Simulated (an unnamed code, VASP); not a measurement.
## Two plane-wave programs on CdH2O2

INCAR

```
PREC = Accurate
ENCUT = 520
EDIFF = 1E-7
ISMEAR = 0
SIGMA = 0.05
LREAL = F
LASPH = T
NELM = 100
ALGO = Normal
ISIF = 2
LWAVE = F
LCHARG = F
GGA = PS
NBANDS = 21
```

KPOINTS

```
regular mesh
0
Gamma
  12 12 8
```

File POSCAR:

```
CdH2O2
1.0
    3.7869855461      0.0000000000      0.0000000000
   -1.8934927730      3.2796256867      0.0000000000
    0.0000000000      0.0000000000      4.0011982590
Cd H O
1 2 2
Direct
    0.0000000000      0.0000000000      0.0000000000
    0.6666666667      0.3333333333      0.5509607200
    0.3333333333      0.6666666667      0.4490392800
    0.6666666667      0.3333333333      0.7593720000
    0.3333333333      0.6666666667      0.2406280000
```

Input for the unnamed code:

```yaml
crystal:
  lattice:
    - [3.7869855461, 0.0, 0.0]
    - [-1.893492773, 3.2796256867, 0.0]
    - [0.0, 0.0, 4.001198259]
  atoms:
    - { symbol: Cd, position: [0.0, 0.0, 0.0] }
    - { symbol: H, position: [0.6666666667, 0.3333333333, 0.55096072] }
    - { symbol: H, position: [0.3333333333, 0.6666666667, 0.44903928] }
    - { symbol: O, position: [0.6666666667, 0.3333333333, 0.759372] }
    - { symbol: O, position: [0.3333333333, 0.6666666667, 0.240628] }
basis:
  ecutwfc: 420
kpoints:
  mp_grid: { grid: [12, 12, 8] }
hamiltonian:
  xc: pbesol
scf:
  occupations: { method: gaussian, width: 0.05 }
output:
  forces: true
  stress: true
  eigenvalues: true
```

Alike in both runs: task single point; functional PBEsol; k mesh 12 × 12 × 8; occupations gaussian, width 0.05 eV; no spin polarisation.

|  | VASP | unnamed code |
| --- | --- | --- |
| version | VASP 6.6.1 | unnamed code |
| potentials or method | VASP PAW PBE potentials, release 64 (Cd, H, O) | scalar-relativistic, plane waves, PAW |
| plane-wave cutoff (eV) | 520 | 420 |
| valence electrons in the cell | 26 | 34 |

The unnamed code gave:

```
gap on the k mesh at the Fermi level (eV)                     : 1.39
least direct gap on the mesh (eV)                             : 2.16
pressure (GPa)                                                : 13.7
traceless stress, the component that is largest in VASP (GPa) : 47.76
rms of the force components (eV/Å)                            : 5.760
```

Q: What did VASP give for the same quantities?

A: gap on the k mesh at the Fermi level (eV): 1.38; least direct gap on the mesh (eV): 2.16; pressure (GPa): 15.7; traceless stress, the component that is largest in VASP (GPa): 51.21; rms of the force components (eV/Å): 6.257.

VASP's potentials were made for PBE, not for PBEsol. Atom by atom the forces differ by 0.498 eV/Å (rms over components). VASP's potentials hold 26 valence electrons a cell and the unnamed code's 34, so a difference there can come from the potentials and not from the codes.
